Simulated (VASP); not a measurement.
A run of VASP 6.6.1 is set up as follows.

Contents of INCAR:

```
PREC = Accurate ; ENCUT = 520
EDIFF = 1E-7 ; ISMEAR = 0
SIGMA = 0.15 ; LREAL = F
LASPH = T ; NELM = 100
ALGO = Fast ; ISIF = 2
LWAVE = F ; LCHARG = F
GGA = PS ; NBANDS = 18
```

The input KPOINTS:

```
regular mesh
0
Gamma
  20 20 10
```

The input POSCAR:

```
Au
1.0
    1.4113099650     -2.5559330250      0.0000000000
    1.4113099650      2.5559330250      0.0000000000
    0.0000000000      0.0000000000      4.8931696100
Au
2
Direct
    0.6708728363      0.2228429287      0.2500000000
    0.3346720300      0.6653279700      0.7500000000
```

Potentials or basis: VASP PAW PBE potentials, release 64 (Au).

The run is started by

```console
$ cat potpaw_PBE.64/Au/POTCAR > POTCAR
$ mpirun -np 1 vasp_std > vasp.out
```

Problem. What does it give for the largest force?

Solution. 0.175 eV/Å.

Problem. Estimate the band gap on the k mesh.

Solution. Zero (bands 11 and 12 overlap by 6.19 eV).

Problem. What does it give for the pressure?

Solution. -4.4 GPa.

Stress tensor (GPa, compression positive):
```
-3.49  0.35  0.00
 0.35 -6.44  0.00
 0.00  0.00 -3.29
```

Caveat: the cell differs from its parent crystal (atom 1 (Au) moved by (-0.150, -0.300) A along x and y); the cell stands under tension; the PAW data sets were made with another functional, which shifts forces and pressure a little; spin-orbit coupling is left out, which moves the levels of the heavy elements.

Cost: the PBEsol single point behind this (2 atoms in its input) took 3.4 min (wall time) on one MPI rank of Intel Xeon 6975P-C (Granite Rapids). The host was shared, so the time is rough.
